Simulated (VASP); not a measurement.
# Hf (Im-3m) in VASP: settings compared, part 2 of 2

VASP 6.6.1.

### Step 5. Single point, B3LYP

This run uses another cell than the first one, of 23.52 Å³/atom.

Input file POSCAR:

```
Hf
1.0
   -1.8050000000      1.8050000000      1.8050000000
    1.8050000000     -1.8050000000      1.8050000000
    1.8050000000      1.8050000000     -1.8050000000
Hf
1
Direct
    0.0000000000      0.0000000000      0.0000000000
```

Input file INCAR.step1:

```
SYSTEM = Hf
PREC     = Accurate       ! precision mode
ENCUT    = 520            ! plane-wave cutoff, eV
EDIFF    = 1E-5           ! SCF threshold, eV
ISMEAR   = -1             ! smearing method
SIGMA    = 0.05           ! smearing width, eV
LREAL    = .FALSE.        ! projectors in reciprocal space
LASPH    = .TRUE.         ! aspherical terms in the spheres
NELM     = 60             ! most SCF steps
ALGO     = Normal         ! electronic algorithm
ISIF     = 2              ! what is computed and relaxed
LWAVE    = .TRUE.         ! write WAVECAR
LCHARG   = .FALSE.        ! write CHGCAR
GGA      = PE             ! functional
NBANDS   = 11             ! bands
```

Input file INCAR.step2:

```
SYSTEM = Hf
PREC     = Accurate       ! precision mode
ENCUT    = 520            ! plane-wave cutoff, eV
EDIFF    = 1E-7           ! SCF threshold, eV
ISMEAR   = -1             ! smearing method
SIGMA    = 0.05           ! smearing width, eV
LREAL    = .FALSE.        ! projectors in reciprocal space
LASPH    = .TRUE.         ! aspherical terms in the spheres
NELM     = 60             ! most SCF steps
ALGO     = Normal         ! electronic algorithm
ISIF     = 2              ! what is computed and relaxed
LWAVE    = .FALSE.        ! write WAVECAR
LCHARG   = .FALSE.        ! write CHGCAR
GGA      = B3             ! functional
LHFCALC  = .TRUE.         ! exact exchange
AEXX     = 0.2            ! exact-exchange fraction
AGGAX    = 0.72         
AGGAC    = 0.81         
ALDAC    = 0.19         
PRECFOCK = Normal       
ISTART   = 1            
NBANDS   = 11             ! bands
```

Input file KPOINTS:

```
Automatic mesh
0
G
  5 5 5
  0 0 0
```

Potentials or basis: VASP PAW PBE potentials, release 64 (Hf_pv).

Launch:

```bash
$ cat potpaw_PBE.64/Hf_pv/POTCAR > POTCAR
$ cp INCAR.step1 INCAR
$ mpirun -np 1 vasp_std > vasp.out
$ cp INCAR.step2 INCAR
$ mpirun -np 1 vasp_std > vasp.out
```

OUTCAR:

```text
SYSTEM = Hf
   PREC = Accurate
   ENCUT = 520
   EDIFF = 1E-7
   ISMEAR = -1
   LREAL = .FALSE.
   LASPH = .TRUE.
   NELM = 60
   ISIF = 2
   GGA = B3
   LHFCALC = .TRUE.
   AEXX = 0.2
   PRECFOCK = Normal
   ISTART = 1

 ion  position               nearest neighbor table
   1  0.000  0.000  0.000-

  LATTYP: Found a body centered cubic cell.
 ALAT       =     3.6100000000

  Lattice vectors:

 A1 = (  -1.8050000000,   1.8050000000,   1.8050000000)
 A2 = (   1.8050000000,  -1.8050000000,   1.8050000000)
 A3 = (   1.8050000000,   1.8050000000,  -1.8050000000)

Analysis of symmetry for initial positions (statically):
=====================================================================
 Subroutine PRICEL returns:
 Original cell was already a primitive cell.

 Routine SETGRP: Setting up the symmetry group for a
 body centered cubic supercell.

 Subroutine GETGRP returns: Found 48 space group operations
 (whereof 48 operations were pure point group operations)
 out of a pool of 48 trial point group operations.

The static configuration has the point symmetry O_h .

Analysis of symmetry for dynamics (positions and initial velocities):
=====================================================================
 Subroutine PRICEL returns:
 Original cell was already a primitive cell.

 Routine SETGRP: Setting up the symmetry group for a
 body centered cubic supercell.

 Subroutine GETGRP returns: Found 48 space group operations
 (whereof 48 operations were pure point group operations)
 out of a pool of 48 trial point group operations.

The dynamic configuration has the point symmetry O_h .

 Subroutine INISYM returns: Found 48 space group operations
 (whereof 48 operations are pure point group operations),
 and found     1 'primitive' translations

----------------------------------------------------------------------------------------

                                     Primitive cell

  volume of cell :      23.5229

  direct lattice vectors                    reciprocal lattice vectors
    -1.805000000  1.805000000  1.805000000     0.000000000  0.277008310  0.277008310
     1.805000000 -1.805000000  1.805000000     0.277008310  0.000000000  0.277008310
     1.805000000  1.805000000 -1.805000000     0.277008310  0.277008310  0.000000000

  length of vectors
     3.126351708  3.126351708  3.126351708     0.391748909  0.391748909  0.391748909

  position of ions in fractional coordinates (direct lattice)
     0.000000000  0.000000000  0.000000000

  ion indices of the primitive-cell ions
   primitive index   ion index
                 1           1

----------------------------------------------------------------------------------------

 KPOINTS: Automatic mesh

Automatic generation of k-mesh.
 Grid dimensions read from file:
 generate k-points for:    5    5    5
[... 26 lines left out ...]
  0.200000  0.200000  0.200000      8.000000
 -0.200000  0.200000  0.200000      6.000000
 -0.400000  0.400000  0.200000     24.000000
 -0.400000 -0.400000  0.200000      8.000000
 -0.400000  0.400000  0.400000      6.000000
   k-points           NKPTS =     10   k-points in BZ     NKDIM =    125   number of bands    NBANDS=     11
   number of dos      NEDOS =    301   number of ions     NIONS =      1
   total plane-waves  NPLWV =  13824
   dimension x,y,z NGX =    24 NGY =   24 NGZ =   24
   dimension x,y,z NGXF=    48 NGYF=   48 NGZF=   48
   ions per type =               1
   NGX,Y,Z   is equivalent  to a cutoff of  12.76, 12.76, 12.76 a.u.
   NGXF,Y,Z  is equivalent  to a cutoff of  25.52, 25.52, 25.52 a.u.
 SYSTEM =  Hf
   PREC   = accura    normal or accurate (medium, high low for compatibility)
   ISTART =      1    job   : 0-new  1-cont  2-samecut
   ICHARG =      0    charge: 1-file 2-atom 10-const
   ISPIN  =      1    spin polarized calculation?
   LNONCOLLINEAR =      F non collinear calculations
   LSORBIT =      F    spin-orbit coupling
   LASPH  =      T    aspherical Exc in radial PAW
   ENCUT  =  520.0 eV  38.22 Ry    6.18 a.u.   5.81  5.81  5.81*2*pi/ulx,y,z
   NELM   =     60;   NELMIN=  2; NELMDL=  0     # of ELM steps
   EDIFF  = 0.1E-06   stopping-criterion for ELM
   LREAL  =      F    real-space projection
   EDIFFG = 0.1E-05   stopping-criterion for IOM
   NSW    =      0    number of steps for IOM
   IBRION =     -1    ionic relax: 0-MD 1-quasi-New 2-CG
   NFREE  =      0    steps in history (QN), initial steepest desc. (CG)
   ISIF   =      2    stress and relaxation
   ISYM   =      3    0-nonsym 1-usesym 2-fastsym
   POTIM  = 0.5000    time-step for ionic-motion
   TEBEG  =    0.0;   TEEND  =   0.0 temperature during run
   PSTRESS=    0.0 pullay stress
   NELECT =      10.0000    total number of electrons
   NUPDOWN=      -1.0000    fix difference up-down
   EMIN   =  10.00;   EMAX   =-10.00  energy-range for DOS
   EFERMI =   0.00;   METHOD = LEGACY
   ISMEAR =    -1;   SIGMA  =   0.05  broadening in eV -4-tet -1-fermi 0-gaus
   EFERMI_NEDOS =   21; number of points for ismear=-14 and -15
   IALGO  =     38    algorithm
   IMIX   =      1    mixing-type and parameters
     AMIX     =   0.40;   BMIX     =  1.00
     AMIX_MAG =   1.60;   BMIX_MAG =  1.00
  volume/ion in A,a.u.               =      23.52       158.74
  Fermi-wavevector in a.u.,A,eV,Ry     =   1.230961  2.326179 20.616432  1.515265
  Thomas-Fermi vector in A             =   2.365789
   LORBIT       =      0    0 simple, 1 ext, 2 COOP (PROOUT), +10 PAW based schemes
   GGA     = B3    functional components
   LHFCALC =     T    Hartree Fock is set to
   PRECFOCK=normal    Normal, Fast or Accurate (Low or Medium for compatibility)
   ENCUT4O =  -1.0   cutoff for four orbital integrals eV
   NKREDX  =     1    reduce k-point grid by
   NKREDY  =     1    reduce k-point grid by
   NKREDZ  =     1    reduce k-point grid by
   AEXX    =    0.2000 exact exchange contribution
   HFSCREEN=    0.0000 screening length (either q_TF or 0.3 A-1)
   HFSCREENC=   0.0000 screening length for correlation (either q_TF or 0.3 A-1)
   ENCUTFOCK=  -1.0 apply spherical cutoff to Coloumb kernel
   IVDW    =     0    specifies the selected vdW correction
   LEPSILON=     F    determine dielectric tensor
   LRPA    =     F    only Hartree local field effects (RPA)
 non-spin polarized calculation
  energy-cutoff  :      520.00
  volume of cell :       23.52
 maximum number of plane-waves:       650
  NGX = 18; NGY = 18; NGZ = 18

 number of electron      10.0000001 magnetization

 Free energy of the ion-electron system (eV)
  ---------------------------------------------------
  ext. energy  EPLUGINS =         0.00000000
  ---------------------------------------------------
  free energy    TOTEN  =       -10.38267365 eV

  energy without entropy =      -10.36940635  energy(sigma->0) =      -10.37604000

 E-fermi :   4.4882     XC(G=0):  -8.8175

 val. band max:        4.0119594323   @ k =   0.4000   0.0000   0.0000
 cond. band min:       4.4965353288   @ k =   0.4000   0.2000   0.0000
 fundamental gap:      0.4845758966
 Fermi energy:         4.4881809814

 k-point     1 :       0.0000    0.0000    0.0000
  band No.  band energies     occupation
      1     -27.6657      2.00000
      2     -27.6657      2.00000
      3     -27.6657      2.00000
      4      -3.4239      2.00000
      5       6.6483      0.00000
      6       6.6483      0.00000
      7       6.6483      0.00000
      8       9.3642      0.00000
      9       9.3642      0.00000
     10      18.6735      0.00000
     11      18.6735      0.00000
[... 113 lines left out ...]
 k-point    10 :      -0.4000    0.4000    0.4000
  band No.  band energies     occupation
      1     -28.1957      2.00000
      2     -28.1408      2.00000
      3     -28.1408      2.00000
      4       1.7879      2.00000
      5       1.8715      2.00000
      6       9.1638      0.00000
      7       9.1638      0.00000
      8      10.3848      0.00000
      9      11.0089      0.00000
     10      15.6154      0.00000
     11      15.6154      0.00000

------------------------ aborting loop because EDIFF is reached ----------------------------------------

  FORCE on cell =-STRESS in cart. coord.  units (eV):
  Direction    XX          YY          ZZ          XY          YZ          ZX
  --------------------------------------------------------------------------------------
  -------------------------------------------------------------------------------------
  Total       -0.7870536     -0.7870536     -0.7870536      0.0000000      0.0000000      0.0000000
  in kB      -53.6072178    -53.6072178    -53.6072178      0.0000000      0.0000000      0.0000000
  external PRESSURE =     -53.6072178 kB  Pullay stress =       0.0000000 kB

 VOLUME and BASIS-vectors are now :
 -----------------------------------------------------------------------------
  energy-cutoff  :      520.00
  volume of cell :       23.52
      direct lattice vectors                 reciprocal lattice vectors
    -1.805000000  1.805000000  1.805000000     0.000000000  0.277008310  0.277008310
     1.805000000 -1.805000000  1.805000000     0.277008310  0.000000000  0.277008310
     1.805000000  1.805000000 -1.805000000     0.277008310  0.277008310  0.000000000

 POSITION                                       TOTAL-FORCE (eV/Angst)
 -----------------------------------------------------------------------------------
      0.00000      0.00000      0.00000         0.000000      0.000000     -0.000000
 -----------------------------------------------------------------------------------
    total drift:                                0.000000     -0.000000      0.000000

  FREE ENERGIE OF THE ION-ELECTRON SYSTEM (eV)
  ---------------------------------------------------
  free  energy   TOTEN  =       -10.3826736525 eV

  energy  without entropy=      -10.3694063547  energy(sigma->0) =      -10.37604000
```

It took 3.7 min on 1 thread of AMD EPYC 7R13 (Zen 3), shared host; peak memory 0.12 GiB.

Results:

- Free energy: -10.3827 eV
- Pressure: -5.4 GPa
- Band gap on the k mesh: zero (bands 5 and 6 overlap by 3.29 eV)

Levels at points of the mesh, in eV from the Fermi level:
| k point | band 3 | band 4 | band 5 | band 6 | band 7 | band 8 |
| --- | --- | --- | --- | --- | --- | --- |
| (0.00, 0.00, 0.00) | -32.15 | -7.91 | 2.16 | 2.16 | 2.16 | 4.88 |

Caveat: the k points lie up to 0.49 Å⁻¹ apart, too coarse for converged energies and pressures of a metal; the PAW data sets were made with another functional, which shifts forces and pressure a little; spin-orbit coupling is left out, which moves the levels of the heavy elements.

### Step 6. Single point, HSE06

This run uses another cell than the first one, of 23.52 Å³/atom.

POSCAR is that of step 5.

Input file INCAR.step1:

```
SYSTEM = Hf
ALGO = Normal
EDIFF = 1E-5
ENCUT = 520
GGA = PE
ISIF = 2
ISMEAR = -1
LASPH = .True.
LREAL = .False.
LWAVE = .True.
NBANDS = 11
NELM = 60
PREC = Accurate
SIGMA = 0.05
```

Input file INCAR.step2:

```
SYSTEM = Hf
ALGO = Normal
EDIFF = 1E-6
ENCUT = 520
GGA = PE
HFSCREEN = 0.2079
ISIF = 2
ISMEAR = -1
ISTART = 1
LASPH = .True.
LCHARG = .True.
LELF = .True.
LHFCALC = .True.
LREAL = .False.
LVHAR = .True.
LWAVE = .False.
NBANDS = 11
NELM = 60
PREC = Accurate
PRECFOCK = Normal
SIGMA = 0.05
```

Input file KPOINTS:

```
k-points
0
Gamma
  5 5 5
  0 0 0
```

Potentials or basis: VASP PAW PBE potentials, release 64 (Hf_pv).

Launch:

```bash
$ cat potpaw_PBE.64/Hf_pv/POTCAR > POTCAR
$ cp INCAR.step1 INCAR
$ mpirun -np 1 vasp_std > vasp.out
$ cp INCAR.step2 INCAR
$ mpirun -np 1 vasp_std > vasp.out
```

Run time: 3.2 min. Hardware: 1 thread of AMD EPYC 7R13 (Zen 3), shared host; peak memory 0.22 GiB.

It converged, with:

| Property | Result |
| --- | --- |
| Free energy | -10.9789 eV |
| Pressure | -4.3 GPa |
| Band gap on the k mesh | zero (bands 5 and 6 overlap by 2.94 eV) |

Levels at points of the mesh, in eV from the Fermi level:
```
           k point  band 1  band 2  band 3  band 4  band 5  band 6  band 7  band 8  band 9  band 10
(0.00, 0.00, 0.00)  -32.33  -32.33  -32.33   -7.83    2.19    2.19    2.19    4.90    4.90    14.01
```

Caveat: the k points lie up to 0.49 Å⁻¹ apart, too coarse for converged energies and pressures of a metal; the PAW data sets were made with another functional, which shifts forces and pressure a little; spin-orbit coupling is left out, which moves the levels of the heavy elements.

### Step 7. The runs side by side

```csv
level,cell,share of exact exchange,screening parameter,gap on the mesh (eV),pressure (GPa)
PBE0,"a = 3.105 Å, angles 109.5°, 1 atom",0.25,-,none,-6.3
PBE0,"a = 3.126 Å, angles 109.5°, 1 atom",0.25,-,none,-8.2
PBEsol-based global hybrid with 25 % exact exchange,"a = 3.126 Å, angles 109.5°, 1 atom",0.25,-,none,-11.2
B3LYP,"a = 3.126 Å, angles 109.5°, 1 atom",0.2,-,none,-5.4
HSE06,"a = 3.126 Å, angles 109.5°, 1 atom",0.25,0.2079 1/Å,none,-4.3
```

Alike in all rows: task single point; potentials or basis VASP PAW PBE potentials, release 64 (Hf_pv); no spin polarisation; k mesh 5 × 5 × 5; cutoff (eV) 520; smearing fermi-dirac 0.05 eV.

Caveats: all runs use coarse meshes; the PAW data sets were made with another functional, which shifts forces and pressure a little; spin-orbit coupling is left out, which moves the levels of the heavy elements.

Total energies depend on the potentials used, so only differences within one code and one set of settings carry meaning.

The gap in the log of VASP goes by the Fermi energy; the results here count the filled bands.